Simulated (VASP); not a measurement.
# SiO2 (P4_12_12) in VASP: settings compared

The runs below take SiO2 through single point, with PBE, LDA.

All numbers are computed with VASP 6.6.1; they aren't measurements. Logs are shortened: lines on timing, memory, paths and dates and some standing lists are left out, and cuts for length are marked.

## 1. The cell of the first run

It takes space group P4_12_12 (No. 92, tetragonal). Conventional cell: a = 5.081 Å, b = 5.081 Å, c = 7.094 Å, α = 90.00°, β = 90.00°, γ = 90.00°. Within 2.2 Å of Si (site symmetry 2) lie 4 O at 1.63 Å. Within 2.2 Å of O (site symmetry 1) lie 2 Si at 1.63 Å.

## 2. Single point, PBE

INCAR reads:

```
PREC = Accurate ; ENCUT = 600
EDIFF = 1E-6 ; ISMEAR = -1
SIGMA = 0.01 ; LREAL = False
LASPH = True ; NELM = 120
ALGO = Normal ; ISIF = 2
LWAVE = False ; LCHARG = False
GGA = PE ; NBANDS = 82
GGA_COMPAT = False
```

KPOINTS reads:

```
regular mesh
0
Gamma
  1 1 1
```

POSCAR reads:

```
SiO2
1.0
    0.0000000000      5.0813926900      7.0944098900
    5.0813926900      0.0000000000      7.0944098900
    5.0813926900      5.0813926900      0.0000000000
Si O
8 16
Direct
    0.2500000000      0.2500000000      0.4557663000
    0.7500000000      0.7500000000      0.9557663000
    0.0807663000      0.6692337000      0.1250000000
    0.5807663000      0.1692337000      0.6250000000
    0.4192337000      0.8307663000      0.3750000000
    0.9192337000      0.3307663000      0.8750000000
    0.0000000000      0.0000000000      0.2942337000
    0.5000000000      0.5000000000      0.7942337000
    0.0892867275      0.2360795175      0.6696805075
    0.5892867275      0.7360795175      0.1696805075
    0.4860795175      0.3392867275      0.7549532475
    0.9860795175      0.8392867275      0.2549532475
    0.4107132725      0.2639204825      0.4950467525
    0.9107132725      0.7639204825      0.9950467525
    0.2053194925      0.8700467525      0.3889204825
    0.7053194925      0.3700467525      0.8889204825
    0.0139204825      0.1607132725      0.0803194925
    0.5139204825      0.6607132725      0.5803194925
    0.3799532475      0.0446805075      0.3610795175
    0.8799532475      0.5446805075      0.8610795175
    0.2946805075      0.6299532475      0.9642867275
    0.7946805075      0.1299532475      0.4642867275
    0.1200467525      0.4553194925      0.2857132725
    0.6200467525      0.9553194925      0.7857132725
```

Potentials or basis: VASP PAW PBE potentials, release 64 (Si, O).

Started as:

```sh
> cat potpaw_PBE.64/Si/POTCAR potpaw_PBE.64/O/POTCAR > POTCAR
> mpirun -np 1 vasp_gam > vasp.out
```

OUTCAR:

```text
PREC = Accurate
   ENCUT = 600
   EDIFF = 1E-6
   ISMEAR = -1
   LREAL = False
   LASPH = True
   NELM = 120
   ISIF = 2
   GGA = PE

 ion  position               nearest neighbor table
   1  0.250  0.250  0.456-   9 1.63  13 1.63  19 1.63  23 1.63   5 3.13   6 3.13   3 3.13   4 3.13

   2  0.750  0.750  0.956-  10 1.63  14 1.63  20 1.63  24 1.63   5 3.13   6 3.13   3 3.13   4 3.13

   3  0.081  0.669  0.125-  21 1.63  23 1.63  12 1.63  14 1.63   1 3.13   2 3.13   7 3.13   8 3.13
[... 13 lines left out ...]
  11  0.486  0.339  0.755-   8 1.63   4 1.63
  12  0.986  0.839  0.255-   7 1.63   3 1.63
  13  0.411  0.264  0.495-   1 1.63   4 1.63
  14  0.911  0.764  0.995-   2 1.63   3 1.63
[... 8 lines left out ...]
  23  0.120  0.455  0.286-   3 1.63   1 1.63
  24  0.620  0.955  0.786-   4 1.63   2 1.63

  LATTYP: Found a body centered tetragonal cell.
 ALAT       =     7.1861744579
 C/A-ratio  =     1.9744608015

  Lattice vectors:

 A1 = (  -5.0813926900,   0.0000000000,   7.0944098900)
 A2 = (   5.0813926900,   0.0000000000,   7.0944098900)
 A3 = (   0.0000000000,   5.0813926900,  -7.0944098900)

Analysis of symmetry for initial positions (statically):
=====================================================================
 Subroutine PRICEL returns following result:

  LATTYP: Found a simple tetragonal cell.
 ALAT       =     5.0813926900
 C/A-ratio  =     1.3961546219

  Lattice vectors:

 A1 = (   5.0813926900,   0.0000000000,   0.0000000000)
 A2 = (   0.0000000000,   5.0813926900,   0.0000000000)
 A3 = (   0.0000000000,   0.0000000000,   7.0944098900)

   2 primitive cells build up your supercell.

 Routine SETGRP: Setting up the symmetry group for a
 body centered tetragonal supercell.

 Subroutine GETGRP returns: Found  8 space group operations
 (whereof  2 operations were pure point group operations)
 out of a pool of 16 trial point group operations.

The static configuration has the point symmetry C_2 .
 The point group associated with its full space group is D_4 .

Analysis of symmetry for dynamics (positions and initial velocities):
=====================================================================
 Subroutine PRICEL returns following result:

  LATTYP: Found a simple tetragonal cell.
 ALAT       =     5.0813926900
 C/A-ratio  =     1.3961546219

  Lattice vectors:

[... 111 lines left out ...]
   LREAL  =      F    real-space projection
   EDIFFG = 0.1E-04   stopping-criterion for IOM
   NSW    =      0    number of steps for IOM
   IBRION =     -1    ionic relax: 0-MD 1-quasi-New 2-CG
   NFREE  =      0    steps in history (QN), initial steepest desc. (CG)
   ISIF   =      2    stress and relaxation
   ISYM   =      2    0-nonsym 1-usesym 2-fastsym
   POTIM  = 0.5000    time-step for ionic-motion
   TEBEG  =    0.0;   TEEND  =   0.0 temperature during run
   PSTRESS=    0.0 pullay stress
   NELECT =     128.0000    total number of electrons
   NUPDOWN=      -1.0000    fix difference up-down
   EMIN   =  10.00;   EMAX   =-10.00  energy-range for DOS
   EFERMI =   0.00;   METHOD = LEGACY
   ISMEAR =    -1;   SIGMA  =   0.01  broadening in eV -4-tet -1-fermi 0-gaus
   EFERMI_NEDOS =   21; number of points for ismear=-14 and -15
   IALGO  =     38    algorithm
   IMIX   =      4    mixing-type and parameters
     AMIX     =   0.40;   BMIX     =  1.00
     AMIX_MAG =   1.60;   BMIX_MAG =  1.00
  volume/ion in A,a.u.               =      15.27       103.01
  Fermi-wavevector in a.u.,A,eV,Ry     =   1.153031  2.178912 18.088672  1.329480
  Thomas-Fermi vector in A             =   2.289678
   LORBIT       =      0    0 simple, 1 ext, 2 COOP (PROOUT), +10 PAW based schemes
   GGA     = PE    functional components
   LHFCALC =     F    Hartree Fock is set to
   AEXX    =    0.0000 exact exchange contribution
   IVDW    =     0    specifies the selected vdW correction
   LEPSILON=     F    determine dielectric tensor
   LRPA    =     F    only Hartree local field effects (RPA)
 non-spin polarized calculation
  energy-cutoff  :      600.00
  volume of cell :      366.36
 maximum number of plane-waves:      6149
 NGX is ok and might be reduce to    70

 number of electron     127.9999984 magnetization

 Free energy of the ion-electron system (eV)
  ---------------------------------------------------
  ext. energy  EPLUGINS =         0.00000000
  ---------------------------------------------------
  free energy    TOTEN  =      -189.80586889 eV

  energy without entropy =     -189.80586889  energy(sigma->0) =     -189.80586889

 E-fermi :   0.0335     XC(G=0):  -8.1059

 val. band max:       -0.2745068359   @ k =   0.0000   0.0000   0.0000
 cond. band min:       5.2316645532   @ k =   0.0000   0.0000   0.0000
 fundamental gap:      5.5061713891
 Fermi energy:         0.0334969356

 k-point     1 :       0.0000    0.0000    0.0000
  band No.  band energies     occupation
      1     -19.5936      2.00000
      2     -18.7322      2.00000
      3     -18.7322      2.00000
      4     -18.7068      2.00000
      5     -18.7068      2.00000
      6     -18.7068      2.00000
[... 68 lines left out ...]
     75       9.2464      0.00000
     76       9.2464      0.00000
 [bands above 76 left out]

------------------------ aborting loop because EDIFF is reached ----------------------------------------

  FORCE on cell =-STRESS in cart. coord.  units (eV):
  Direction    XX          YY          ZZ          XY          YZ          ZX
  --------------------------------------------------------------------------------------
  -------------------------------------------------------------------------------------
  Total       -0.4051452     -0.4051452     -0.0676652      0.0000000      0.0000000      0.0000000
  in kB       -1.7717788     -1.7717788     -0.2959133      0.0000000      0.0000000      0.0000000
  external PRESSURE =      -1.2798236 kB  Pullay stress =       0.0000000 kB

 VOLUME and BASIS-vectors are now :
 -----------------------------------------------------------------------------
  energy-cutoff  :      600.00
  volume of cell :      366.36
      direct lattice vectors                 reciprocal lattice vectors
     0.000000000  5.081392690  7.094409890    -0.098398221  0.098398221  0.070478025
     5.081392690  0.000000000  7.094409890     0.098398221 -0.098398221  0.070478025
     5.081392690  5.081392690  0.000000000     0.098398221  0.098398221 -0.070478025

 POSITION                                       TOTAL-FORCE (eV/Angst)
 -----------------------------------------------------------------------------------
      3.58628      3.58628      3.54720        -0.021278     -0.021278      0.000000
      8.66767      8.66767     10.64161        -0.021278     -0.021278      0.000000
      4.03581      1.04558      5.32081         0.021278     -0.021278      0.000000
      4.03581      6.12697      5.32081         0.021278     -0.021278      0.000000
      6.12697      4.03581      8.86801        -0.021278      0.021278      0.000000
      6.12697      9.11721      8.86801        -0.021278      0.021278      0.000000
[... 16 lines left out ...]
      3.76548      2.06183      4.08188        -0.010111      0.028765      0.008294
      8.84687      7.14322     11.17629        -0.010111      0.028765      0.008294
 -----------------------------------------------------------------------------------
    total drift:                               -0.000029      0.000029      0.000000

  FREE ENERGIE OF THE ION-ELECTRON SYSTEM (eV)
  ---------------------------------------------------
  free  energy   TOTEN  =      -189.8058688939 eV

  energy  without entropy=     -189.8058688939  energy(sigma->0) =     -189.80586889
```

OSZICAR:

```text
N       E                     dE             d eps       ncg     rms          rms(c)
DAV:   1     0.133876246953E+04    0.13388E+04   -0.81018E+04   164   0.169E+03
DAV:   2    -0.926784351036E+02   -0.14314E+04   -0.13728E+04   214   0.390E+02
DAV:   3    -0.213168758331E+03   -0.12049E+03   -0.11983E+03   192   0.122E+02
DAV:   4    -0.215598316314E+03   -0.24296E+01   -0.24229E+01   200   0.186E+01
DAV:   5    -0.215650033118E+03   -0.51717E-01   -0.51625E-01   200   0.263E+00    0.407E+01
DAV:   6    -0.189761451454E+03    0.25889E+02   -0.11022E+02   184   0.349E+01    0.190E+01
DAV:   7    -0.189802150746E+03   -0.40699E-01   -0.30920E+00   224   0.538E+00    0.711E+00
DAV:   8    -0.189778358451E+03    0.23792E-01   -0.15481E-01   192   0.188E+00    0.274E+00
DAV:   9    -0.189800624101E+03   -0.22266E-01   -0.81654E-02   200   0.128E+00    0.527E-01
DAV:  10    -0.189806112902E+03   -0.54888E-02   -0.99398E-03   184   0.352E-01    0.169E-01
DAV:  11    -0.189805844824E+03    0.26808E-03   -0.30635E-03   200   0.201E-01    0.289E-02
DAV:  12    -0.189805861668E+03   -0.16844E-04   -0.76074E-05   200   0.338E-02    0.272E-02
DAV:  13    -0.189805868244E+03   -0.65762E-05   -0.21520E-05   184   0.172E-02    0.427E-03
DAV:  14    -0.189805868894E+03   -0.64975E-06   -0.46859E-07   136   0.287E-03
   1 F= -.18980587E+03 E0= -.18980587E+03  d E =-.266922E-13
```

stdout:

```text
POSCAR found type information on POSCAR SiO
 POSCAR found :  2 types and      24 ions
 scaLAPACK will be used
 -----------------------------------------------------------------------------
|                                                                             |
|                                                                             |
|     You have a (more or less) 'large supercell' and for larger cells it     |
|     might be more efficient to use real-space projection operators.         |
|     Therefore, try LREAL= Auto in the INCAR file.                           |
|     Mind: For very accurate calculation, you might also keep the            |
|     reciprocal projection scheme (i.e. LREAL=.FALSE.).                      |
|                                                                             |
 -----------------------------------------------------------------------------

 LDA part: xc-table for (Slater+PW92), standard interpolation
 POSCAR, INCAR and KPOINTS ok, starting setup
 FFT: planning ... GRIDC
 FFT: planning ... GRID_SOFT
 FFT: planning ... GRID
 WAVECAR not read
 entering main loop
```

It took 2.2 min on 1 thread of Intel Xeon 8259CL, shared host; peak memory 0.57 GiB.

Results:

```yaml
Free_energy: -189.8059 eV
Pressure: -0.1 GPa
Largest_force: 0.032 eV/Å
```

Forces in eV/Å, atoms in the order of the input:
```
Si  -0.021 -0.021  0.000
Si  -0.021 -0.021  0.000
Si   0.021 -0.021  0.000
Si   0.021 -0.021  0.000
Si  -0.021  0.021  0.000
Si  -0.021  0.021  0.000
Si   0.021  0.021  0.000
Si   0.021  0.021  0.000
O    0.029  0.010  0.008
O    0.029  0.010  0.008
O   -0.029 -0.010  0.008
O   -0.029 -0.010  0.008
O    0.010  0.029 -0.008
O    0.010  0.029 -0.008
O    0.010 -0.029  0.008
O    0.010 -0.029  0.008
O   -0.010 -0.029 -0.008
O   -0.010 -0.029 -0.008
O    0.029 -0.010 -0.008
O    0.029 -0.010 -0.008
O   -0.029  0.010 -0.008
O   -0.029  0.010 -0.008
O   -0.010  0.029  0.008
O   -0.010  0.029  0.008
```

Stress tensor (GPa, compression positive):
```
-0.18  0.00  0.00
 0.00 -0.18  0.00
 0.00  0.00 -0.03
```

Caveat: the k points lie up to 0.98 Å⁻¹ apart, too coarse for converged energies, forces and pressures.

(Continued in part 2 of 2.)
